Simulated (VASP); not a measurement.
Input of a VASP 6.6.1 run:

INCAR

```
  ALGO = Normal
  EDIFF = 1E-6
  ENCUT = 520
  GGA = PE
  ISIF = 2
  ISMEAR = -1
  IVDW = 12
  LASPH = T
  LCHARG = F
  LREAL = Auto
  LWAVE = F
  NBANDS = 74
  NELM = 80
  PREC = Accurate
  SIGMA = 0.3
```

KPOINTS

```
k-points
0
Gamma
  3 3 3
```

File POSCAR:

```
CoO
1.0
   -3.2569810000     -1.8804190000      5.2171030000
    3.2569810000     -1.8804190000      5.2171030000
    0.0000000000      3.7608380000      5.2171030000
Co O
8 8
Direct
    1.0715028932      1.0750030672      0.8942237319
    0.5975554174      0.3809744794      0.4155579714
    0.5033668135      0.4465350420      1.0882982721
    0.9758100888      0.8334082756      0.6536810646
    0.4509212833      0.9516303755      0.5299576285
    0.9752788450      0.3866048552      1.0926586004
    0.9497910164      0.5011853905      0.4259273077
    0.3915454929      1.0027556903      1.0291510660
    0.3617057449      0.3442662818      0.4526978329
    0.8226807763      0.8442651822      0.9720857033
    0.9786921974      0.7549880985      0.4096548079
    0.2975211004      0.3337816742      1.0657501684
    0.8504988083      0.3486843980      0.8328640813
    0.2658680968      0.8622179066      0.5180957952
    0.3593296306      0.7934433082      0.9870928066
    0.9446939011      0.1820551261      0.4146044788
```

Potentials or basis: VASP PAW PBE potentials, release 64 (Co, O).

Launch:

```sh
$ cat potpaw_PBE.64/Co/POTCAR potpaw_PBE.64/O/POTCAR > POTCAR
$ mpirun -np 1 vasp_std > vasp.out
```

Question: Predict the dispersion energy per atom.

Answer: -0.206 eV.

Question: Predict the largest force.

Answer: 9.023 eV/Å.

Forces in eV/Å, atoms in the order of the input:
```
Co  -3.214  1.634 -0.400
Co  -4.801 -1.933  7.391
Co  -0.334 -0.698 -1.112
Co   1.057  0.583 -1.115
Co  -0.076 -1.077  3.848
Co   0.219 -1.640  0.000
Co  -0.965  1.890 -1.162
Co   1.521 -1.461  5.355
O    2.503  3.089 -6.631
O   -0.202 -0.040 -0.546
O    1.536  0.426  0.780
O   -1.010 -0.775 -0.896
O    3.415 -0.704 -0.009
O   -2.184  0.178 -2.015
O   -1.140 -0.093 -3.939
O    3.676  0.620  0.450
```

Caveat: the k points lie up to 0.39 Å⁻¹ apart; so wide a smearing shifts energies and pressures; the run has no spin polarisation; semilocal functionals often make such compounds metallic where correlation or magnetic order opens a gap, which also shifts bond lengths; forces of over 1 eV/Å act on the atoms, so gaps and moduli don't describe the material at rest. Spin polarisation is off, so any magnetic state and its effect on volume and gap are missing.

Time and hardware: the PBE+D3(BJ) single point behind this (16 atoms in its input) took 8.2 min on one MPI rank of AMD EPYC 9R45 (Zen 5). The host was shared, so the time is rough.
